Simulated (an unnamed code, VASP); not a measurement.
## One calculation of Hf, two programs

```
Hf
1.0
     6.34862    0.00000    0.00000
    -3.17431    5.49807    0.00000
     0.00000    0.00000   24.80680
Hf
12
Direct
  0.33333 0.16667 0.28218
  0.33333 0.66667 0.28218
  0.83333 0.16667 0.28218
  0.83333 0.66667 0.28218
  0.16667 0.33333 0.37910
  0.17337 0.83550 0.37757
  0.66213 0.32663 0.37757
  0.66450 0.83787 0.37757
  0.32713 0.16219 0.48307
  0.33781 0.66494 0.48307
  0.83506 0.17287 0.48307
  0.83333 0.66667 0.47465
```

Alike in both runs: task single point; functional PBE; dispersion D3(BJ); k mesh 6 × 6 × 1; occupations methfessel-paxton of order 1, width 0.1 eV; no spin polarisation.

|  | VASP | unnamed code |
| --- | --- | --- |
| version | VASP 6.6.1 | unnamed code |
| potentials or method | VASP PAW PBE potentials, release 64 (Hf_pv) | scalar-relativistic, plane waves, PAW |
| plane-wave cutoff (eV) | 400 | 420 |
| valence electrons in the cell | 120 | 312 |

|  | VASP | unnamed code | unnamed code less VASP |
| --- | --- | --- | --- |
| gap on the k mesh at the Fermi level (eV) | none | none | - |
| rms of the force components (eV/Å) | 0.277 | 0.279 | +0.0012 |

Atom by atom the forces differ by 0.019 eV/Å (rms over components). A gap of «none» marks a metal or a gap that the smearing closes. VASP's potentials hold 120 valence electrons a cell and the unnamed code's 312, so a difference there can come from the potentials and not from the codes. The unnamed code's warnings: xc potential rough in thin density.

Neither program's run includes spin-orbit coupling.

Cost of the runs:

|  | VASP | unnamed code |
| --- | --- | --- |
| wall time | not given | 74 s |
| run on | 1 core | 4 threads |
| processor | virtual AMD Turin | AMD EPYC 7R43 (Zen 3) |
| launch command | `mpirun -np 1 vasp_std > vasp.out` | `dft run input.yaml --threads 4 --pin off --max-ram 12288MiB --backend cpu --events-out ev --progress --plain --runs-dir out` |

Each run was timed once on a shared host, so it is rough. A time includes anything else that the run computed. The unnamed code was a development build. These times show the scale of the cost.
